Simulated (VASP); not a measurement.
# AgSnCl2 (P-3m1) in VASP: relaxation of cell and atoms with PBE

Aim: the relaxation of cell and atoms of AgSnCl2 with PBE.

All numbers are computed with VASP 6.6.1; they aren't measurements. Logs are shortened: lines on timing, memory, paths and dates and some standing lists are left out, and cuts for length are marked.

### Step 1. The cell of the first run

It takes space group P-3m1 (No. 164, trigonal). Conventional cell: a = 3.606 Å, b = 3.606 Å, c = 5.854 Å, α = 90.00°, β = 90.00°, γ = 120.00°. Within 3.4 Å of Ag (site symmetry -3m) lie 6 Cl at 2.57 Å and 2 Sn at 2.93 Å. Within 3.3 Å of Sn (site symmetry -3m) lie 6 Cl at 2.52 Å and 2 Ag at 2.93 Å. Cl (site symmetry 3m) has 3 Sn at 2.52 Å and 3 Ag at 2.57 Å within 3.3 Å.

### Step 2. Relaxation of cell and atoms, PBE

Input file INCAR:

```
PREC = Accurate ; ENCUT = 630
EDIFF = 1E-7 ; ISMEAR = 0
SIGMA = 0.1 ; LREAL = False
LASPH = True ; NELM = 120
ALGO = Normal ; ISIF = 3
LWAVE = False ; LCHARG = False
GGA = PE ; IBRION = 2
NSW = 90 ; EDIFFG = -0.04
GGA_COMPAT = False ; NELMIN = 4
```

Input file KPOINTS:

```
Automatic mesh
0
Gamma
  6 6 4
```

Input file POSCAR:

```
AgSnCl2
1.0
    3.6058710800      0.0000000000      0.0000000000
   -1.8029355400      3.1227759500      0.0000000000
    0.0000000000      0.0000000000      5.8544067400
Ag Sn Cl
1 1 2
Direct
    0.0000000000      0.0000000000      0.5000000000
    0.0000000000      0.0000000000      0.0000000000
    0.6666666700      0.3333333300      0.2426012700
    0.3333333300      0.6666666700      0.7573987300
```

Potentials or basis: VASP PAW PBE potentials, release 64 (Ag_sv_GW, Sn_d, Cl).

Run with:

```console
> cat potpaw_PBE.64/Ag_sv_GW/POTCAR potpaw_PBE.64/Sn_d/POTCAR potpaw_PBE.64/Cl/POTCAR > POTCAR
> mpirun -np 1 vasp_std > vasp.out
```

OUTCAR:

```text
PREC = Accurate
   ENCUT = 630
   EDIFF = 1E-7
   ISMEAR = 0
   LREAL = False
   LASPH = True
   NELM = 120
   ISIF = 3
   GGA = PE
   IBRION = 2
   NSW = 90
   EDIFFG = -0.04
   NELMIN = 4

 ion  position               nearest neighbor table
   1  0.000  0.000  0.500-   3 2.57   4 2.57   4 2.57   3 2.57   3 2.57   4 2.57   2 2.93   2 2.93

   2  0.000  0.000  0.000-   3 2.52   4 2.52   4 2.52   3 2.52   3 2.52   4 2.52   1 2.93   1 2.93

   3  0.667  0.333  0.243-   2 2.52   2 2.52   2 2.52   1 2.57   1 2.57   1 2.57
   4  0.333  0.667  0.757-   2 2.52   2 2.52   2 2.52   1 2.57   1 2.57   1 2.57

  LATTYP: Found a hexagonal cell.
 ALAT       =     3.6058710800
 C/A-ratio  =     1.6235762761

  Lattice vectors:

 A1 = (   3.6058710800,   0.0000000000,   0.0000000000)
 A2 = (  -1.8029355400,   3.1227759500,   0.0000000000)
 A3 = (   0.0000000000,   0.0000000000,   5.8544067400)

Analysis of symmetry for initial positions (statically):
=====================================================================
 Subroutine PRICEL returns:
 Original cell was already a primitive cell.

 Routine SETGRP: Setting up the symmetry group for a
 hexagonal supercell.

 Subroutine GETGRP returns: Found 12 space group operations
 (whereof 12 operations were pure point group operations)
 out of a pool of 24 trial point group operations.

The static configuration has the point symmetry D_3d.

Analysis of symmetry for dynamics (positions and initial velocities):
=====================================================================
 Subroutine PRICEL returns:
 Original cell was already a primitive cell.

 Routine SETGRP: Setting up the symmetry group for a
 hexagonal supercell.

 Subroutine GETGRP returns: Found 12 space group operations
 (whereof 12 operations were pure point group operations)
 out of a pool of 24 trial point group operations.

The dynamic configuration has the point symmetry D_3d.

 Subroutine INISYM returns: Found 12 space group operations
 (whereof 12 operations are pure point group operations),
 and found     1 'primitive' translations

----------------------------------------------------------------------------------------

                                     Primitive cell

  volume of cell :      65.9225

  direct lattice vectors                    reciprocal lattice vectors
     3.605871080  0.000000000  0.000000000     0.277325500  0.160113952  0.000000000
    -1.802935540  3.122775950  0.000000000     0.000000000  0.320227905  0.000000000
     0.000000000  0.000000000  5.854406740     0.000000000  0.000000000  0.170811501

  length of vectors
     3.605871080  3.605871073  5.854406740     0.320227904  0.320227905  0.170811501

  position of ions in fractional coordinates (direct lattice)
     0.000000000  0.000000000  0.500000000
     0.000000000  0.000000000  0.000000000
     0.666666670  0.333333330  0.242601270
     0.333333330  0.666666670  0.757398730

  ion indices of the primitive-cell ions
   primitive index   ion index
                 1           1
                 2           2
                 3           3
                 4           4

----------------------------------------------------------------------------------------

 KPOINTS: Automatic mesh

Automatic generation of k-mesh.
 Grid dimensions read from file:
 generate k-points for:    6    6    4

 Generating k-lattice:

  Cartesian coordinates                     Fractional coordinates (reciprocal lattice)
     0.046220917  0.026685659  0.000000000     0.166666667  0.000000000  0.000000000
     0.000000000  0.053371317  0.000000000     0.000000000  0.166666667  0.000000000
     0.000000000  0.000000000  0.042702875     0.000000000  0.000000000  0.250000000

  Length of vectors
     0.053371317  0.053371317  0.042702875

  Shift w.r.t. Gamma in fractional coordinates (k-lattice)
     0.000000000  0.000000000  0.000000000

 Subroutine IBZKPT returns following result:
 ===========================================

 Found     24 irreducible k-points:

 Following reciprocal coordinates:
            Coordinates               Weight
  0.000000  0.000000  0.000000      1.000000
  0.166667  0.000000  0.000000      6.000000
  0.333333  0.000000  0.000000      6.000000
  0.500000  0.000000  0.000000      3.000000
  0.166667  0.166667  0.000000      6.000000
  0.333333  0.166667  0.000000     12.000000
[... 16 lines left out ...]
  0.333333  0.166667  0.500000     12.000000
  0.333333  0.333333  0.500000      2.000000
   k-points           NKPTS =     24   k-points in BZ     NKDIM =     24   number of bands    NBANDS=     28
   number of dos      NEDOS =    301   number of ions     NIONS =      4
   total plane-waves  NPLWV =  43200
   dimension x,y,z NGX =    30 NGY =   30 NGZ =   48
   dimension x,y,z NGXF=    60 NGYF=   60 NGZF=   96
   ions per type =               1   1   2
   NGX,Y,Z   is equivalent  to a cutoff of  13.83, 13.83, 13.63 a.u.
   NGXF,Y,Z  is equivalent  to a cutoff of  27.66, 27.66, 27.26 a.u.
 SYSTEM =  unknown system
   PREC   = accura    normal or accurate (medium, high low for compatibility)
   ISTART =      0    job   : 0-new  1-cont  2-samecut
   ICHARG =      2    charge: 1-file 2-atom 10-const
   ISPIN  =      1    spin polarized calculation?
   LNONCOLLINEAR =      F non collinear calculations
   LSORBIT =      F    spin-orbit coupling
   LASPH  =      T    aspherical Exc in radial PAW
   ENCUT  =  630.0 eV  46.30 Ry    6.80 a.u.   7.38  7.38 11.98*2*pi/ulx,y,z
   NELM   =    120;   NELMIN=  4; NELMDL= -5     # of ELM steps
   EDIFF  = 0.1E-06   stopping-criterion for ELM
   LREAL  =      F    real-space projection
   EDIFFG = -.4E-01   stopping-criterion for IOM
   NSW    =     90    number of steps for IOM
   IBRION =      2    ionic relax: 0-MD 1-quasi-New 2-CG
   NFREE  =      1    steps in history (QN), initial steepest desc. (CG)
   ISIF   =      3    stress and relaxation
   ISYM   =      2    0-nonsym 1-usesym 2-fastsym
   POTIM  = 0.5000    time-step for ionic-motion
   TEBEG  =    0.0;   TEEND  =   0.0 temperature during run
   PSTRESS=    0.0 pullay stress
   NELECT =      47.0000    total number of electrons
   NUPDOWN=      -1.0000    fix difference up-down
   EMIN   =  10.00;   EMAX   =-10.00  energy-range for DOS
   EFERMI =   0.00;   METHOD = LEGACY
   ISMEAR =     0;   SIGMA  =   0.10  broadening in eV -4-tet -1-fermi 0-gaus
   EFERMI_NEDOS =   21; number of points for ismear=-14 and -15
   IALGO  =     38    algorithm
   IMIX   =      4    mixing-type and parameters
     AMIX     =   0.40;   BMIX     =  1.00
     AMIX_MAG =   1.60;   BMIX_MAG =  1.00
  volume/ion in A,a.u.               =      16.48       111.22
  Fermi-wavevector in a.u.,A,eV,Ry     =   1.462501  2.763726 29.101623  2.138909
  Thomas-Fermi vector in A             =   2.578707
   LORBIT       =      0    0 simple, 1 ext, 2 COOP (PROOUT), +10 PAW based schemes
   GGA     = PE    functional components
   LHFCALC =     F    Hartree Fock is set to
   AEXX    =    0.0000 exact exchange contribution
   IVDW    =     0    specifies the selected vdW correction
   LEPSILON=     F    determine dielectric tensor
   LRPA    =     F    only Hartree local field effects (RPA)
 conjugate gradient relaxation of ions
 non-spin polarized calculation
 Gauss-broadening in eV      SIGMA  =   0.10
  energy-cutoff  :      630.00
  volume of cell :       65.92
 maximum number of plane-waves:      2412
 NGX is ok and might be reduce to    30

--------------------------------------- Ionic step        1  -------------------------------------------

 number of electron      46.9999995 magnetization

 Free energy of the ion-electron system (eV)
  ---------------------------------------------------
  ext. energy  EPLUGINS =         0.00000000
  ---------------------------------------------------
  free energy    TOTEN  =        -4.73518167 eV

  energy without entropy =       -4.72544079  energy(sigma->0) =       -4.73031123

 E-fermi :  11.2320     XC(G=0): -11.6418

 val. band max:       11.2147679935   @ k =  -0.1667   0.5000   0.2500
 cond. band min:      11.2728483801   @ k =   0.1667   0.0000   0.2500
 fundamental gap:      0.0580803866
 Fermi energy:        11.2319583505

 k-point     1 :       0.0000    0.0000    0.0000
  band No.  band energies     occupation
      1     -82.0913      2.00000
      2     -45.6799      2.00000
      3     -45.5792      2.00000
      4     -45.5792      2.00000
      5     -11.7888      2.00000
      6     -11.7888      2.00000
[... 840 lines left out ...]
  FREE ENERGIE OF THE ION-ELECTRON SYSTEM (eV)
  ---------------------------------------------------
  free  energy   TOTEN  =        -9.1324719402 eV

  energy  without entropy=       -9.1144355449  energy(sigma->0) =       -9.12345374

[... ionic steps 4 to 21 ...]

--------------------------------------- Ionic step       22  -------------------------------------------

 number of electron      46.9999995 magnetization

------------------------ aborting loop because EDIFF is reached ----------------------------------------

  FORCE on cell =-STRESS in cart. coord.  units (eV):
  Direction    XX          YY          ZZ          XY          YZ          ZX
  --------------------------------------------------------------------------------------
  -------------------------------------------------------------------------------------
  Total        0.5215539      0.5215539     -0.4642754      0.0000000      0.0000000      0.0000000
  in kB        7.7796468      7.7796468     -6.9252645      0.0000000      0.0000000      0.0000000
  external PRESSURE =       2.8780097 kB  Pullay stress =       0.0000000 kB
[... 61 lines left out ...]
  energy  without entropy=       -9.5131178805  energy(sigma->0) =       -9.51815810

--------------------------------------- Ionic step       24  -------------------------------------------

 number of electron      46.9999983 magnetization

 Free energy of the ion-electron system (eV)
  ---------------------------------------------------
  ext. energy  EPLUGINS =         0.00000000
  ---------------------------------------------------
  free energy    TOTEN  =        -9.53632981 eV

  energy without entropy =       -9.52613477  energy(sigma->0) =       -9.53123229

 E-fermi :   3.8952     XC(G=0):  -8.9269

 val. band max:        3.8247110908   @ k =   0.5000   0.0000   0.2500
 cond. band min:       3.9472637917   @ k =   0.3333   0.1667   0.5000
 fundamental gap:      0.1225527008
 Fermi energy:         3.8952039316

 k-point     1 :       0.0000    0.0000    0.0000
  band No.  band energies     occupation
      1     -87.5499      2.00000
      2     -51.1593      2.00000
      3     -51.0096      2.00000
      4     -51.0096      2.00000
      5     -18.2574      2.00000
      6     -18.2574      2.00000
[... 764 lines left out ...]
  FREE ENERGIE OF THE ION-ELECTRON SYSTEM (eV)
  ---------------------------------------------------
  free  energy   TOTEN  =        -9.5363298075 eV

  energy  without entropy=       -9.5261347706  energy(sigma->0) =       -9.53123229

 reached required accuracy - stopping structural energy minimisation
```

Wall time 16 min (1 thread of AMD EPYC 7R13 (Zen 3), shared host); peak memory 0.24 GiB.

What came out:

| Property | Result |
| --- | --- |
| Free energy | -9.5363 eV |
| Relaxed volume | 27.32 Å³/atom |
| Relaxed cell | a = 4.709 Å, b = 4.709 Å, c = 5.690 Å, α = 90.00°, β = 90.00°, γ = 120.00° |
| Space group after relaxing (to 0.1 Å) | P-3m1 (No. 164) |
| Energy gained by relaxing | 1200.3 meV/atom |
| Ionic steps | 24 |
| Pressure after relaxing | -0.1 GPa |
| Largest force after relaxing | 0.032 eV/Å |
| Band gap on the k mesh | zero (an odd number of electrons rules out a gap without spin polarisation) |

Forces on the atoms (eV/Å):
```
Ag   0.000  0.000  0.000
Sn   0.000  0.000  0.000
Cl   0.000  0.000 -0.032
Cl   0.000  0.000  0.032
```

Step by step:
| step | energy change (eV) | largest force (eV/Å) | pressure (GPa) | volume (Å³) |
| --- | --- | --- | --- | --- |
| 1 | 0.0000 | 2.4402 | 52.76 | 65.92 |
| 2 | -3.9186 | 0.2911 | -4.46 | 132.44 |
| 3 | -4.3973 | 0.1203 | 0.66 | 103.68 |
| 4 | -4.4007 | 0.0524 | -0.34 | 106.57 |
| 5 | -4.4016 | 0.0732 | -0.03 | 105.63 |
| 6 | -4.4007 | 0.0947 | 0.29 | 104.71 |
| 7 | -4.4130 | 0.0391 | 0.31 | 104.71 |
| 8 | -4.4620 | 0.0971 | 0.38 | 104.62 |
| 9 | -4.5794 | 0.2509 | 0.65 | 104.10 |
| 10 | -4.6605 | 0.4216 | 2.30 | 101.56 |
| 11 | -4.6818 | 0.3636 | 1.41 | 102.75 |
| 12 | -4.6848 | 0.3842 | 1.67 | 102.37 |
| 13 | -4.6966 | 0.3926 | 1.35 | 103.27 |
| 14 | -4.7043 | 0.4144 | 0.46 | 105.95 |
| 15 | -4.7065 | 0.4082 | 0.73 | 105.10 |
| 16 | -4.7146 | 0.3966 | 0.53 | 105.58 |
| 17 | -4.7328 | 0.3632 | -0.01 | 107.01 |
| 18 | -4.7451 | 0.3046 | -0.90 | 109.87 |
| 19 | -4.7561 | 0.2664 | -0.70 | 109.42 |
| 20 | -4.7768 | 0.1414 | -0.06 | 108.07 |
| 21 | -4.7547 | 0.1499 | 1.51 | 105.38 |
| 22 | -4.7796 | 0.0759 | 0.29 | 107.41 |
| 23 | -4.7880 | 0.0646 | 0.19 | 107.89 |
| 24 | -4.8011 | 0.0323 | -0.12 | 109.28 |

Final structure:
```
Ag Sn Cl
1.0
     4.70942    0.00000    0.00000
    -2.35471    4.07848    0.00000
     0.00000    0.00000    5.68967
Ag Sn Cl
1 1 2
Direct
  0.00000 0.00000 0.50000
  0.00000 0.00000 0.00000
  0.66667 0.33333 0.23033
  0.33333 0.66667 0.76967
```

Caveat: the volume moved by over 15 % at a fixed basis, so the end points are rough; spin-orbit coupling is left out, which moves the levels of the heavy elements; an odd number of electrons without spin polarisation forces a metal; a magnetic or distorted state may lie lower.

The gap in the log of VASP goes by the Fermi energy; the results here count the filled bands.